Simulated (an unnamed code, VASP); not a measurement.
One calculation of PtF2, two programs

```xyz
6
Lattice="0.0000 3.2480 3.2480 3.2480 0.0000 3.2480 3.2480 3.2480 0.0000" Properties=species:S:1:pos:R:3 pbc="T T T"
Pt    3.2480    3.2480    3.2480
Pt    4.8720    4.8720    4.8720
F     0.8120    0.8120    0.8120
F     0.8120    2.4360    2.4360
F     2.4360    2.4360    0.8120
F     2.4360    0.8120    2.4360
```

Change from the starting cell: species swapped into the LiPt2 type (Fd-3m, No. 227).

Alike in both runs: functional PBE; k mesh 3 × 3 × 3; occupations gaussian, width 0.15 eV; no spin polarisation.

The unnamed code relaxed the structure, and its values are those at the end. VASP's run is a single point on that final structure, the one shown.

```csv
,VASP,unnamed code
version,VASP 6.6.1,unnamed code
potentials or method,"VASP PAW PBE potentials, release 64 (Pt, F)","scalar-relativistic, plane waves, PAW"
plane-wave cutoff (eV),600,420
valence electrons in the cell,48,64
```

VASP gave:

```
gap on the k mesh at the Fermi level (eV) : 0.07
least direct gap on the mesh (eV)         : 0.21
pressure (GPa)                            : -1.1
```

Q: Which values does the unnamed code return?

A: gap on the k mesh at the Fermi level (eV): 0.07; least direct gap on the mesh (eV): 0.21; pressure (GPa): -0.8.

With one functional, cell and mesh, what is left measures potentials, basis and numerics. VASP's potentials hold 48 valence electrons a cell and the unnamed code's 64, so a difference there can come from the potentials and not from the codes.

The k mesh is coarse, so the values compare programs but aren't converged. Neither program's run includes spin-orbit coupling.

How long it took:

|  | unnamed code | VASP |
| --- | --- | --- |
| wall time | 8 s | not given |
| run on | 1 thread | 1 core |
| processor | Intel Xeon Platinum 8259CL (Skylake/Cascade Lake) | Intel Xeon Platinum 8375C (Ice Lake) |
| launch command | `dft run input.yaml --threads 1 --pin off --max-ram 2560MiB --backend cpu --events-out ev --progress --plain --runs-dir out` | `mpirun -np 1 vasp_std > vasp.out` |

Each run was timed once on a shared host, so it is rough. The unnamed code's time covers its whole relaxation, of 6 steps. The unnamed code was a development build.
